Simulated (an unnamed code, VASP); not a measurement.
**One calculation of BaO, two programs**

The input INCAR:

```
ALGO     = Normal         # electronic algorithm
EDIFF    = 1E-6           # SCF threshold, eV
ENCUT    = 600            # plane-wave cutoff, eV
GGA      = PS             # functional
GGA_COMPAT= False        
ISIF     = 2              # what is computed and relaxed
ISMEAR   = 0              # smearing method
LASPH    = True           # aspherical terms in the spheres
LCHARG   = False          # write CHGCAR
LREAL    = False          # projectors in reciprocal space
LWAVE    = False          # write WAVECAR
NBANDS   = 15             # bands
NELM     = 120            # most SCF steps
PREC     = Accurate       # precision mode
SIGMA    = 0.01           # smearing width, eV
```

The input KPOINTS:

```
k-points
0
Gamma
  8 8 8
```

File POSCAR:

```
BaO
1.0
    0.0000000000      2.7451861549      2.7451861549
    2.7451861549      0.0000000000      2.7451861549
    2.7451861549      2.7451861549      0.0000000000
Ba O
1 1
Direct
    0.0018213701      0.0018213701      0.0018213701
    0.5000000000      0.5000000000      0.5000000000
```

Input for the unnamed code:

```yaml
crystal:
  lattice:
    - [0.0, 2.74518615492, 2.74518615492]
    - [2.74518615492, 0.0, 2.74518615492]
    - [2.74518615492, 2.74518615492, 0.0]
  atoms:
    - { symbol: Ba, position: [0.001821370107, 0.001821370107, 0.001821370107] }
    - { symbol: O, position: [0.5, 0.5, 0.5] }
kpoints:
  mp_grid: { grid: [8, 8, 8] }
scf:
  occupations: { method: fixed }
  convergence: { dr2_threshold: 1.0e-10 }
hamiltonian:
  xc: pbesol
  pseudopotentials: { kind: paw }
output:
  forces: true
  stress: true
  eigenstates:
    kpoints:
      - [0.0, 0.0, 0.0]
      - [0.0, -0.5, -0.5]
      - [-0.5, 0.0, -0.5]
      - [-0.5, -0.5, 0.0]
      - [-0.5, 0.0, 0.0]
      - [0.0, -0.5, 0.0]
      - [0.0, 0.0, -0.5]
      - [-0.5, -0.5, -0.5]
  eigenvalues: true
```

Change from the starting cell: atom 1 moved by [0.01, 0.01, 0.01] A, PAW files.

Alike in both runs: task single point; functional PBEsol; k mesh 8 × 8 × 8; no spin polarisation.

```csv
,VASP,unnamed code
version,VASP 6.6.1,unnamed code
potentials or method,"VASP PAW PBE potentials, release 64 (Ba_sv, O)","PAW with the unnamed code's default frozen-core files, scalar-relativistic"
plane-wave cutoff (eV),600,420
occupations,"gaussian, width 0.01 eV",fixed
valence electrons in the cell,16,16
```

The unnamed code gave:

* gap on the k mesh at the Fermi level (eV): 1.84
* pressure (GPa): 0.0
* rms of the force components (eV/Å): 0.003

What did VASP give for the same quantities?

gap on the k mesh at the Fermi level (eV): 1.77; pressure (GPa): 1.8; rms of the force components (eV/Å): 0.007.

VASP's potentials were made for PBE, not for PBEsol. Atom by atom the forces differ by 0.004 eV/Å (rms over components).

Spin-orbit coupling is off throughout.

Time and hardware:

|  | unnamed code | VASP |
| --- | --- | --- |
| wall time | 5.3 s | not given |
| run on | 1 thread | 1 core |
| processor | Arm Neoverse V2 | Intel Xeon 6975P-C |
| launch command | `dft run input.yaml --threads 1 --pin off --max-ram 3072MiB --backend cpu --events-out ev --progress --plain --runs-dir out` | `mpirun -np 1 vasp_std > vasp.out` |

Each time is that of a single run on a host shared with other jobs, which can slow it. A time includes anything else that the run computed. The unnamed code was a development build.
